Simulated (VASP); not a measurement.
A run of VASP 6.6.1 is set up as follows.

Contents of INCAR:

```
SYSTEM = WS2
PREC = Accurate ; ENCUT = 500
EDIFF = 1E-6 ; ISMEAR = 0
SIGMA = 0.05 ; LREAL = .FALSE.
LASPH = .TRUE. ; NELM = 120
ALGO = Normal ; ISIF = 2
LWAVE = .FALSE. ; LCHARG = .TRUE.
GGA = PS ; LELF = .TRUE.
LVHAR = .TRUE. ; NBANDS = 35
GGA_COMPAT = .FALSE.
```

Contents of KPOINTS:

```
Automatic mesh
0
G
  8 8 2
  0 0 0
```

The input POSCAR:

```
WS2
1.0
    3.1461778152      0.0000000000      0.0000000000
   -1.5730889076      2.7246699128      0.0000000000
    0.0000000000      0.0000000000     12.6961714201
W S
2 4
Direct
    0.3333333333      0.6666666667      0.2500000000
    0.6666666667      0.3333333333      0.7500000000
    0.3333333333      0.6666666667      0.6265244958
    0.6666666667      0.3333333333      0.1265244958
    0.3333333333      0.6666666667      0.8734755042
    0.6666666667      0.3333333333      0.3734755042
```

Potentials or basis: VASP PAW PBE potentials, release 64 (W_sv, S).

Command:

```bash
$ cat potpaw_PBE.64/W_sv/POTCAR potpaw_PBE.64/S/POTCAR > POTCAR
$ mpirun -np 1 vasp_std > vasp.out
```

(1) Estimate the largest force.

(2) What does it give for the band gap on the k mesh?

Answers

(1) 0.019 eV/Å.

(2) 1.27 eV (least direct gap 2.32 eV).

Caveat: the PAW data sets were made with another functional, which shifts forces and pressure a little; spin-orbit coupling is left out, which moves the levels of the heavy elements.

The PBEsol single point behind this (6 atoms in its input) took 71 s of wall time on one MPI rank of Intel Xeon 8481C. The host was shared with other jobs, which can slow a run.
